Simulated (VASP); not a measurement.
Runs of VASP 6.6.1 on GaSb. The structure is that of space group F-43m (No. 216), or close to it. The cells are those of the table. 

| cell | gap on the mesh (eV) | pressure (GPa) | largest force (eV/Å) |
| --- | --- | --- | --- |
| a = 4.315 Å, angles 60.3°, 2 atoms | 0.44 | 0.5 | 0.06 |
| a = 4.348 Å, angles 59.3°, 2 atoms | 0.43 | 0.5 | 0.11 |
| a = 4.337 Å, angles 59.7°, 2 atoms | 0.44 | 0.5 | 0.06 |
| a = 4.326 Å, angles 60.0°, 2 atoms | (a) | 0.5 | - |
| a = 4.305 Å, angles 60.7°, 2 atoms | 0.43 | 0.5 | 0.13 |

Alike in all rows: task single point; level r2SCAN; potentials or basis VASP PAW PBE potentials, release 64 (Ga_d, Sb); no spin polarisation; k mesh 6 × 6 × 6; cutoff (eV) 520; smearing gaussian 0.02 eV.

Problem. Fill in the values left out.

Solution. (a) 0.45.

Caveats: the PAW data sets were made with another functional, which shifts forces and pressure a little; spin-orbit coupling is left out, which moves the levels of the heavy elements.

A k mesh can miss the band edges, and the runs leave out spin-orbit coupling on Ga, Sb.

Timing: 5 timed runs behind this (r2SCAN single point; inputs of 2 atoms) needed 90 s to 1.8 min of wall time each (median 1.8 min), on one MPI rank of AMD EPYC 7R43 (Zen 3). Launch command: `mpirun -np 1 vasp_std > vasp.out`. The hosts were shared with other jobs, which can slow a run.
